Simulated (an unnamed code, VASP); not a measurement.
**B: VASP beside the unnamed code**

File POSCAR:

```
B
1.0
    1.1451651497      0.6611614075      1.4787851279
   -1.1451651497      0.6611614075      1.4787851279
    0.0000000000     -1.3223228149      1.4787851279
B
1
Direct
    0.0000000000      0.0000000000      0.0000000000
```

Contents of INCAR.step1:

```
PREC = Accurate
ENCUT = 550
ISMEAR = 0
SIGMA = 0.1
LREAL = F
LASPH = T
NELM = 120
GGA = PE
ALGO = Normal
EDIFF = 1E-5
LWAVE = T
LCHARG = F
GGA_COMPAT = F
IBRION = 2
ISIF = 3
EDIFFG = -0.005
NELMIN = 4
NSW = 100
```

Contents of INCAR.step2:

```
PREC = Accurate
ENCUT = 550
EDIFF = 1E-7
ISMEAR = 0
SIGMA = 0.1
LREAL = F
LASPH = T
NELM = 120
ALGO = Normal
ISIF = 3
LWAVE = F
LCHARG = F
METAGGA = R2SCAN
LMIXTAU = T
IBRION = 2
NSW = 90
EDIFFG = -0.04
ISTART = 1
GGA_COMPAT = F
NELMIN = 4
```

File KPOINTS:

```
Automatic mesh
0
Gamma
  9 9 9
```

Input for the unnamed code:

```yaml
crystal:
  lattice:
    - [1.1451651497, 0.6611614075, 1.4787851279]
    - [-1.1451651497, 0.6611614075, 1.4787851279]
    - [0.0, -1.3223228149, 1.4787851279]
  atoms:
    - { symbol: B, position: [0.0, 0.0, 0.0] }
basis:
  ecutwfc: 500
kpoints:
  mp_grid: { grid: [9, 9, 9] }
hamiltonian:
  xc: r2scan
scf:
  occupations: { method: gaussian, width: 0.1 }
  lower_state_search: "off"
output:
  forces: true
  stress: true
  eigenvalues: true
relax:
  adjacent_minimum: "off"
  f_tol: 0.04
  max_steps: 70
  cell: { stress_tol: 0.4 }
```

Alike in both runs: task relaxation of cell and atoms; functional r2SCAN; k mesh 9 × 9 × 9; occupations gaussian, width 0.1 eV; no spin polarisation.

```csv
,VASP,unnamed code
version,VASP 6.6.1,unnamed code
potentials or method,"VASP PAW PBE potentials, release 64 (B), cutoff 550 eV","scalar-relativistic, plane waves, PAW"
valence electrons in the cell,3,3
```

|  | VASP | unnamed code | unnamed code less VASP |
| --- | --- | --- | --- |
| gap on the k mesh at the Fermi level, each at its own relaxed structure (eV) | none | none | - |
| relaxed volume (Å³/atom) | 6.30 | 6.30 | -0.009 |
| relaxed cell length with the largest relative difference (Å) | 1.890 | 1.890 | -0.0005 |

VASP's potentials were made for PBE, not for r2SCAN. A gap of «none» marks a metal or a gap that the smearing closes.

The k mesh is coarse, so the values compare programs but aren't converged.
